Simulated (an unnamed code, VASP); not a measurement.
# MgSe: VASP beside the unnamed code

The input INCAR:

```
SYSTEM = MgSe
PREC = Accurate
ENCUT = 600
EDIFF = 1E-6
ISMEAR = -1
SIGMA = 0.1
LREAL = .FALSE.
LASPH = .TRUE.
NELM = 120
ALGO = Normal
ISIF = 2
LWAVE = .FALSE.
LCHARG = .FALSE.
GGA = PE
NBANDS = 11
GGA_COMPAT = .FALSE.
```

KPOINTS

```
regular mesh
0
G
  8 8 8
  0 0 0
```

File POSCAR:

```
MgSe
1.0
    0.0000000000      2.7121530000      2.7121530000
    2.7121530000      0.0000000000      2.7121530000
    2.7121530000      2.7121530000      0.0000000000
Mg Se
1 1
Direct
    0.0000000000      0.0000000000      0.0000000000
    0.5000000000      0.5000000000      0.5000000000
```

Input for the unnamed code:

```yaml
crystal:
  lattice:
    - [0.0, 2.712153, 2.712153]
    - [2.712153, 0.0, 2.712153]
    - [2.712153, 2.712153, 0.0]
  atoms:
    - { symbol: Mg, position: [0.0, 0.0, 0.0] }
    - { symbol: Se, position: [0.5, 0.5, 0.5] }
  symmetry: { tolerance: 0.0003 }
kpoints:
  mp_grid: { grid: [8, 8, 8], shift: [0, 0, 0] }
  band_path:
    path:
      - [0.375, 0.375, 0.75]
      - [0.0, 0.0, 0.0]
      - [0.5, 0.5, 0.5]
      - [0.5, 0.25, 0.75]
      - [0.5, 0.0, 0.5]
    npoints: 13
magnetization:
  spin_polarized: false
scf:
  occupations: { method: fermi_dirac }
  lower_state_search: "off"
  max_iter: 200
hamiltonian:
  pseudopotentials: { kind: paw }
  xc: pbe
basis:
  ecutwfc: 420
  fft_grid_basis: typed
output:
  forces: true
  stress: true
  eigenvalues: true
  bader: true
  populations: true
  elf: true
  write_potential: true
  volumetric_format: npy
  dos:
    e_range: [-12, 8]
    de: 0.05
    projected: { site_lists: { Mg: [Mg], Se: [Se] } }
checkpoint:
  read: saved_state
```

Alike in both runs: task single point; functional PBE; k mesh 8 × 8 × 8; no spin polarisation.

|  | VASP | unnamed code |
| --- | --- | --- |
| version | VASP 6.6.1 | unnamed code |
| potentials or method | VASP PAW PBE potentials, release 64 (Mg, Se), cutoff 600 eV | PAW plane waves |
| occupations | fermi-dirac, width 0.1 eV | fermi-dirac |
| valence electrons in the cell | 8 | 26 |

|  | VASP | unnamed code | unnamed code less VASP |
| --- | --- | --- | --- |
| pressure (GPa) | 3.0 | 3.1 | +0.12 |

VASP's potentials hold 8 valence electrons a cell and the unnamed code's 26, so a difference there can come from the potentials and not from the codes.
